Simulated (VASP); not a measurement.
# BaS (Fm-3m) in VASP: further runs

Runs on BaS. Level: r2SCAN. Tasks: single point.

Program: VASP 6.6.1. These are calculated values, not measurements. Logs are shortened: lines on timing, memory, paths and dates and some standing lists are left out, and cuts for length are marked.

## 1. The cell of the first run

The structure is cubic, space group Fm-3m (No. 225). The conventional cell has a = 6.321 Å, b = 6.321 Å, c = 6.321 Å, α = 90.00°, β = 90.00°, γ = 90.00°. Within 4.2 Å of Ba (site symmetry m-3m) lie 6 S at 3.16 Å. S (site symmetry m-3m) has 6 Ba at 3.16 Å within 4.2 Å.

## 2. Single point, r2SCAN (31.57 Å³/atom)

Contents of POSCAR:

```
BaS
1.0
    0.0000000000      3.1603871803      3.1603871803
    3.1603871803      0.0000000000      3.1603871803
    3.1603871803      3.1603871803      0.0000000000
Ba S
1 1
Direct
    0.0000000000      0.0000000000      0.0000000000
    0.5000000000      0.5000000000      0.5000000000
```

Contents of INCAR.step1:

```
SYSTEM = BaS
PREC = Accurate ; ENCUT = 550
ISMEAR = -1 ; SIGMA = 0.02
LREAL = .FALSE. ; LASPH = .TRUE.
NELM = 120 ; NBANDS = 15
GGA = PE ; ALGO = Normal
EDIFF = 1E-5 ; LWAVE = .TRUE.
LCHARG = .FALSE. ; GGA_COMPAT = .FALSE.
```

Contents of INCAR.step2:

```
SYSTEM = BaS
PREC = Accurate ; ENCUT = 550
EDIFF = 1E-6 ; ISMEAR = -1
SIGMA = 0.02 ; LREAL = .FALSE.
LASPH = .TRUE. ; NELM = 120
ALGO = Normal ; ISIF = 2
LWAVE = .FALSE. ; LCHARG = .FALSE.
METAGGA = R2SCAN ; LMIXTAU = .TRUE.
NBANDS = 15 ; ISTART = 1
GGA_COMPAT = .FALSE.
```

Contents of KPOINTS:

```
regular mesh
0
G
  7 7 7
  0 0 0
```

Potentials or basis: VASP PAW PBE potentials, release 64 (Ba_sv, S).

Started as:

```bash
cat potpaw_PBE.64/Ba_sv/POTCAR potpaw_PBE.64/S/POTCAR > POTCAR
cp INCAR.step1 INCAR
mpirun -np 1 vasp_std > vasp.out
cp INCAR.step2 INCAR
mpirun -np 1 vasp_std > vasp.out
```

OUTCAR:

```text
SYSTEM = BaS
   PREC = Accurate
   ENCUT = 550
   EDIFF = 1E-6
   ISMEAR = -1
   LREAL = .FALSE.
   LASPH = .TRUE.
   NELM = 120
   ISIF = 2
   METAGGA = R2SCAN
   ISTART = 1

 ion  position               nearest neighbor table
   1  0.000  0.000  0.000-   2 3.16   2 3.16   2 3.16   2 3.16   2 3.16   2 3.16
   2  0.500  0.500  0.500-   1 3.16   1 3.16   1 3.16   1 3.16   1 3.16   1 3.16

  LATTYP: Found a face centered cubic cell.
 ALAT       =     6.3207743606

  Lattice vectors:

 A1 = (   0.0000000000,   3.1603871803,   3.1603871803)
 A2 = (   3.1603871803,   0.0000000000,   3.1603871803)
 A3 = (   3.1603871803,   3.1603871803,   0.0000000000)

Analysis of symmetry for initial positions (statically):
=====================================================================
 Subroutine PRICEL returns:
 Original cell was already a primitive cell.

 Routine SETGRP: Setting up the symmetry group for a
 face centered cubic supercell.

 Subroutine GETGRP returns: Found 48 space group operations
 (whereof 48 operations were pure point group operations)
 out of a pool of 48 trial point group operations.

The static configuration has the point symmetry O_h .

Analysis of symmetry for dynamics (positions and initial velocities):
=====================================================================
 Subroutine PRICEL returns:
 Original cell was already a primitive cell.

 Routine SETGRP: Setting up the symmetry group for a
 face centered cubic supercell.

 Subroutine GETGRP returns: Found 48 space group operations
 (whereof 48 operations were pure point group operations)
 out of a pool of 48 trial point group operations.

The dynamic configuration has the point symmetry O_h .

 Subroutine INISYM returns: Found 48 space group operations
 (whereof 48 operations are pure point group operations),
 and found     1 'primitive' translations

----------------------------------------------------------------------------------------

                                     Primitive cell

  volume of cell :      63.1322

  direct lattice vectors                    reciprocal lattice vectors
     0.000000000  3.160387180  3.160387180    -0.158208464  0.158208464  0.158208464
     3.160387180  0.000000000  3.160387180     0.158208464 -0.158208464  0.158208464
     3.160387180  3.160387180  0.000000000     0.158208464  0.158208464 -0.158208464

  length of vectors
     4.469462413  4.469462413  4.469462413     0.274025097  0.274025097  0.274025097

  position of ions in fractional coordinates (direct lattice)
     0.000000000  0.000000000  0.000000000
     0.500000000  0.500000000  0.500000000

  ion indices of the primitive-cell ions
   primitive index   ion index
                 1           1
                 2           2

----------------------------------------------------------------------------------------

 KPOINTS: regular mesh

Automatic generation of k-mesh.
 Grid dimensions read from file:
 generate k-points for:    7    7    7

 Generating k-lattice:

  Cartesian coordinates                     Fractional coordinates (reciprocal lattice)
    -0.022601209  0.022601209  0.022601209     0.142857143  0.000000000  0.000000000
     0.022601209 -0.022601209  0.022601209     0.000000000  0.142857143  0.000000000
     0.022601209  0.022601209 -0.022601209     0.000000000  0.000000000  0.142857143

  Length of vectors
     0.039146442  0.039146442  0.039146442

  Shift w.r.t. Gamma in fractional coordinates (k-lattice)
     0.000000000  0.000000000  0.000000000

 Subroutine IBZKPT returns following result:
 ===========================================

 Found     20 irreducible k-points:

 Following reciprocal coordinates:
            Coordinates               Weight
  0.000000  0.000000  0.000000      1.000000
  0.142857  0.000000  0.000000      8.000000
  0.285714  0.000000  0.000000      8.000000
  0.428571  0.000000  0.000000      8.000000
  0.142857  0.142857  0.000000      6.000000
  0.285714  0.142857  0.000000     24.000000
[... 12 lines left out ...]
 -0.428571  0.428571  0.142857     24.000000
 -0.285714  0.428571  0.142857     24.000000
   k-points           NKPTS =     20   k-points in BZ     NKDIM =     20   number of bands    NBANDS=     15
   number of dos      NEDOS =    301   number of ions     NIONS =      2
   total plane-waves  NPLWV =  46656
   dimension x,y,z NGX =    36 NGY =   36 NGZ =   36
   dimension x,y,z NGXF=    72 NGYF=   72 NGZF=   72
   ions per type =               1   1
   NGX,Y,Z   is equivalent  to a cutoff of  13.39, 13.39, 13.39 a.u.
   NGXF,Y,Z  is equivalent  to a cutoff of  26.78, 26.78, 26.78 a.u.
 SYSTEM =  BaS
   PREC   = accura    normal or accurate (medium, high low for compatibility)
   ISTART =      1    job   : 0-new  1-cont  2-samecut
   ICHARG =      0    charge: 1-file 2-atom 10-const
   ISPIN  =      1    spin polarized calculation?
   LNONCOLLINEAR =      F non collinear calculations
   LSORBIT =      F    spin-orbit coupling
   LASPH  =      T    aspherical Exc in radial PAW
   ENCUT  =  550.0 eV  40.42 Ry    6.36 a.u.   8.55  8.55  8.55*2*pi/ulx,y,z
   NELM   =    120;   NELMIN=  2; NELMDL=  0     # of ELM steps
   EDIFF  = 0.1E-05   stopping-criterion for ELM
   LREAL  =      F    real-space projection
   EDIFFG = 0.1E-04   stopping-criterion for IOM
   NSW    =      0    number of steps for IOM
   IBRION =     -1    ionic relax: 0-MD 1-quasi-New 2-CG
   NFREE  =      0    steps in history (QN), initial steepest desc. (CG)
   ISIF   =      2    stress and relaxation
   ISYM   =      2    0-nonsym 1-usesym 2-fastsym
   POTIM  = 0.5000    time-step for ionic-motion
   TEBEG  =    0.0;   TEEND  =   0.0 temperature during run
   PSTRESS=    0.0 pullay stress
   NELECT =      16.0000    total number of electrons
   NUPDOWN=      -1.0000    fix difference up-down
   EMIN   =  10.00;   EMAX   =-10.00  energy-range for DOS
   EFERMI =   0.00;   METHOD = LEGACY
   ISMEAR =    -1;   SIGMA  =   0.02  broadening in eV -4-tet -1-fermi 0-gaus
   EFERMI_NEDOS =   21; number of points for ismear=-14 and -15
   IALGO  =     38    algorithm
   IMIX   =      4    mixing-type and parameters
     AMIX     =   0.40;   BMIX     =  1.00
     AMIX_MAG =   1.60;   BMIX_MAG =  1.00
  volume/ion in A,a.u.               =      31.57       213.02
  Fermi-wavevector in a.u.,A,eV,Ry     =   1.036011  1.957778 14.603400  1.073320
  Thomas-Fermi vector in A             =   2.170382
   LORBIT       =      0    0 simple, 1 ext, 2 COOP (PROOUT), +10 PAW based schemes
   METAGGA = R2SCAN    functional components
   LHFCALC =     F    Hartree Fock is set to
   AEXX    =    0.0000 exact exchange contribution
   IVDW    =     0    specifies the selected vdW correction
   LEPSILON=     F    determine dielectric tensor
   LRPA    =     F    only Hartree local field effects (RPA)
 non-spin polarized calculation
  energy-cutoff  :      550.00
  volume of cell :       63.13
 maximum number of plane-waves:      1868
 NGX is ok and might be reduce to    36

 number of electron      15.9999999 magnetization

 Free energy of the ion-electron system (eV)
  ---------------------------------------------------
  ext. energy  EPLUGINS =         0.00000000
  ---------------------------------------------------
  free energy    TOTEN  =       -39.17005126 eV

  energy without entropy =      -39.17005126  energy(sigma->0) =      -39.17005126

 E-fermi :   1.8956     XC(G=0):  -9.2203

 val. band max:        1.3876449184   @ k =   0.0000   0.0000   0.0000
 cond. band min:       3.8578092257   @ k =   0.4286   0.4286   0.0000
 fundamental gap:      2.4701643073
 Fermi energy:         1.8956457692

 k-point     1 :       0.0000    0.0000    0.0000
  band No.  band energies     occupation
      1     -25.3245      2.00000
      2      -9.9534      2.00000
      3      -9.9534      2.00000
      4      -9.9534      2.00000
      5      -9.4600      2.00000
      6       1.3876      2.00000
      7       1.3876      2.00000
      8       1.3876      2.00000
      9       5.6958      0.00000
     10       5.6958      0.00000
     11       5.6958      0.00000
     12       5.7781      0.00000
     13       6.7656      0.00000
     14       6.7656      0.00000
     15      10.6474      0.00000

 k-point     2 :       0.1429    0.0000    0.0000
  band No.  band energies     occupation
      1     -25.3142      2.00000
      2     -10.4555      2.00000
      3      -9.9607      2.00000
      4      -9.9607      2.00000
      5      -8.9388      2.00000
      6       0.8841      2.00000
      7       1.1105      2.00000
      8       1.1105      2.00000
      9       5.7280      0.00000
     10       6.0211      0.00000
     11       6.0211      0.00000
     12       6.5143      0.00000
     13       7.3921      0.00000
     14       7.3921      0.00000
     15      11.5103      0.00000

 k-point     3 :       0.2857    0.0000    0.0000
  band No.  band energies     occupation
      1     -25.2908      2.00000
      2     -10.9965      2.00000
      3      -9.9769      2.00000
      4      -9.9769      2.00000
      5      -8.3512      2.00000
      6       0.0288      2.00000
      7       0.6103      2.00000
      8       0.6103      2.00000
      9       6.0904      0.00000
     10       6.9193      0.00000
     11       6.9193      0.00000
     12       7.8857      0.00000
     13       8.9106      0.00000
     14       8.9106      0.00000
     15      12.8093      0.00000
[... 271 lines left out ...]
 k-point    19 :      -0.4286    0.4286    0.1429
  band No.  band energies     occupation
      1     -25.2556      2.00000
      2     -10.6996      2.00000
      3     -10.2706      2.00000
      4     -10.2236      2.00000
      5      -8.8184      2.00000
      6       0.5195      2.00000
      7       0.7744      2.00000
      8       1.0628      2.00000
      9       4.7347      0.00000
     10       7.8679      0.00000
     11       8.2963      0.00000
     12       9.3479      0.00000
     13       9.4569      0.00000
     14      10.4504      0.00000
     15      11.6693      0.00000

 k-point    20 :      -0.2857    0.4286    0.1429
  band No.  band energies     occupation
      1     -25.2539      2.00000
      2     -10.7630      2.00000
      3     -10.3627      2.00000
      4     -10.2001      2.00000
      5      -8.6249      2.00000
      6       0.2089      2.00000
      7       0.8070      2.00000
      8       0.8969      2.00000
      9       5.7476      0.00000
     10       6.7299      0.00000
     11       8.6193      0.00000
     12       9.3095      0.00000
     13       9.3214      0.00000
     14      11.6194      0.00000
     15      12.4153      0.00000

------------------------ aborting loop because EDIFF is reached ----------------------------------------

  FORCE on cell =-STRESS in cart. coord.  units (eV):
  Direction    XX          YY          ZZ          XY          YZ          ZX
  --------------------------------------------------------------------------------------
  -------------------------------------------------------------------------------------
  Total        1.2263087      1.2263087      1.2263087     -0.0000000      0.0000000      0.0000000
  in kB       31.1214272     31.1214272     31.1214272     -0.0000000      0.0000000      0.0000000
  external PRESSURE =      31.1214272 kB  Pullay stress =       0.0000000 kB

 VOLUME and BASIS-vectors are now :
 -----------------------------------------------------------------------------
  energy-cutoff  :      550.00
  volume of cell :       63.13
      direct lattice vectors                 reciprocal lattice vectors
     0.000000000  3.160387180  3.160387180    -0.158208464  0.158208464  0.158208464
     3.160387180  0.000000000  3.160387180     0.158208464 -0.158208464  0.158208464
     3.160387180  3.160387180  0.000000000     0.158208464  0.158208464 -0.158208464

 POSITION                                       TOTAL-FORCE (eV/Angst)
 -----------------------------------------------------------------------------------
      0.00000      0.00000      0.00000         0.000000      0.000000     -0.000000
      3.16039      3.16039      3.16039        -0.000000     -0.000000      0.000000
 -----------------------------------------------------------------------------------
    total drift:                                0.000000      0.000000      0.000000

  FREE ENERGIE OF THE ION-ELECTRON SYSTEM (eV)
  ---------------------------------------------------
  free  energy   TOTEN  =       -39.1700512573 eV

  energy  without entropy=      -39.1700512573  energy(sigma->0) =      -39.17005126
```

Run time: 2.7 min. Hardware: 1 thread of Intel Xeon 8259CL, shared host; peak memory 0.22 GiB.

What came out:

```yaml
Free_energy: -39.1701 eV
Pressure: 3.1 GPa
Band_gap_on_the_k_mesh: 2.47 eV (least direct gap 2.60 eV)
```

Levels at points of the mesh, in eV from the valence-band top:
| k point | band 5 | band 6 | band 7 | band 8 | band 9 | band 10 | band 11 | band 12 |
| --- | --- | --- | --- | --- | --- | --- | --- | --- |
| (0.00, 0.00, 0.00) | -10.85 | 0.00 | 0.00 | 0.00 | 4.31 | 4.31 | 4.31 | 4.39 |

Caveat: the cell stands under pressure; the PAW data sets were made with another functional, which shifts forces and pressure a little; spin-orbit coupling is left out, which moves the levels of the heavy elements; an odd mesh through Γ misses points on the zone boundary, where band edges can lie.

## 3. Single point, r2SCAN (32.89 Å³/atom)

This run uses another cell than the first one, of 32.89 Å³/atom.

Contents of POSCAR:

```
BaS
1.0
    0.0000000000      3.2040261360      3.2040261360
    3.2040261360      0.0000000000      3.2040261360
    3.2040261360      3.2040261360      0.0000000000
Ba S
1 1
Direct
    0.0000000000      0.0000000000      0.0000000000
    0.5000000000      0.5000000000      0.5000000000
```

Contents of INCAR.step1:

```
SYSTEM = BaS
  PREC = Accurate
  ENCUT = 550
  ISMEAR = -1
  SIGMA = 0.02
  LREAL = .FALSE.
  LASPH = .TRUE.
  NELM = 120
  NBANDS = 15
  GGA = PE
  ALGO = Normal
  EDIFF = 1E-5
  LWAVE = .TRUE.
  LCHARG = .FALSE.
  GGA_COMPAT = .FALSE.
```

Contents of INCAR.step2:

```
SYSTEM = BaS
  PREC = Accurate
  ENCUT = 550
  EDIFF = 1E-6
  ISMEAR = -1
  SIGMA = 0.02
  LREAL = .FALSE.
  LASPH = .TRUE.
  NELM = 120
  ALGO = Normal
  ISIF = 2
  LWAVE = .FALSE.
  LCHARG = .FALSE.
  METAGGA = R2SCAN
  LMIXTAU = .TRUE.
  NBANDS = 15
  ISTART = 1
  GGA_COMPAT = .FALSE.
```

Contents of KPOINTS:

```
Automatic mesh
0
G
  7 7 7
  0 0 0
```

Potentials or basis: VASP PAW PBE potentials, release 64 (Ba_sv, S).

Started as:

```bash
cat potpaw_PBE.64/Ba_sv/POTCAR potpaw_PBE.64/S/POTCAR > POTCAR
cp INCAR.step1 INCAR
mpirun -np 1 vasp_std > vasp.out
cp INCAR.step2 INCAR
mpirun -np 1 vasp_std > vasp.out
```

It took 2.1 min on 1 thread of Intel Xeon 8259CL, shared host; peak memory 0.22 GiB.

Results (log left out):

```
Free energy            : -39.2031 eV
Pressure               : 0.9 GPa
Band gap on the k mesh : 2.54 eV (least direct gap 2.69 eV)
```

Levels at points of the mesh, in eV from the valence-band top:
```tsv
k point	band 4	band 5	band 6	band 7	band 8	band 9	band 10	band 11	band 12	band 13
(0.00, 0.00, 0.00)	-11.48	-10.78	0.00	0.00	0.00	4.17	4.31	4.31	4.31	5.33
```

Caveat: the PAW data sets were made with another functional, which shifts forces and pressure a little; spin-orbit coupling is left out, which moves the levels of the heavy elements; an odd mesh through Γ misses points on the zone boundary, where band edges can lie.
